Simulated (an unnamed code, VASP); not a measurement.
# BeCd2Se3 in VASP and in the unnamed code

```
Be Cd Se
1.0
     4.33440    0.00000    0.00000
     0.00000    4.33440    0.00000
     0.00000    0.00000    7.39046
Be Cd Se
1 2 3
Direct
  0.00000 0.00000 0.72715
  0.50000 0.50000 0.93059
  0.50000 0.50000 0.54259
  0.00000 0.00000 0.22092
  0.50000 0.00000 0.76177
  0.00000 0.50000 0.76177
```

Alike in both runs: task single point; functional PBE; k mesh 4 × 4 × 4; occupations gaussian, width 0.1 eV; no spin polarisation.

```csv
,VASP,unnamed code
version,VASP 6.6.1,unnamed code
potentials or method,"VASP PAW PBE potentials, release 64 (Be, Cd, Se)","scalar-relativistic, plane waves, PAW"
plane-wave cutoff (eV),520,420
valence electrons in the cell,44,90
```

The unnamed code gave:

| Quantity | Value |
| --- | --- |
| gap on the k mesh at the Fermi level (eV) | none |
| pressure (GPa) | 15.3 |
| traceless stress, the component that is largest in VASP (GPa) | -9.74 |
| rms of the force components (eV/Å) | 1.494 |

Q: Which values does VASP return?

A: gap on the k mesh at the Fermi level (eV): none; pressure (GPa): 15.9; traceless stress, the component that is largest in VASP (GPa): -9.83; rms of the force components (eV/Å): 1.543.

Atom by atom the forces differ by 0.049 eV/Å (rms over components). A gap of «none» marks a metal or a gap that the smearing closes. The functional is the same, so the differences come from potentials, cutoffs and numerics. VASP's potentials hold 44 valence electrons a cell and the unnamed code's 90, so a difference there can come from the potentials and not from the codes.

The k mesh is coarse, so the values compare programs but aren't converged.

Run times:

|  | VASP | unnamed code |
| --- | --- | --- |
| wall time | not given | 5.2 s |
| run on | 1 core | 1 thread |
| processor | Intel Xeon Platinum 8259CL (Skylake/Cascade Lake) | Intel Xeon 6975P-C (Granite Rapids) |
| launch command | `mpirun -np 1 vasp_std > vasp.out` | `dft run input.yaml --threads 1 --pin off --max-ram 2560MiB --backend cpu --events-out ev --progress --plain --runs-dir out` |

Each run was timed once on a host shared with other jobs, which can slow it. A run may also have computed things that aren't shown. The unnamed code was a development build. These times show the scale of the cost.
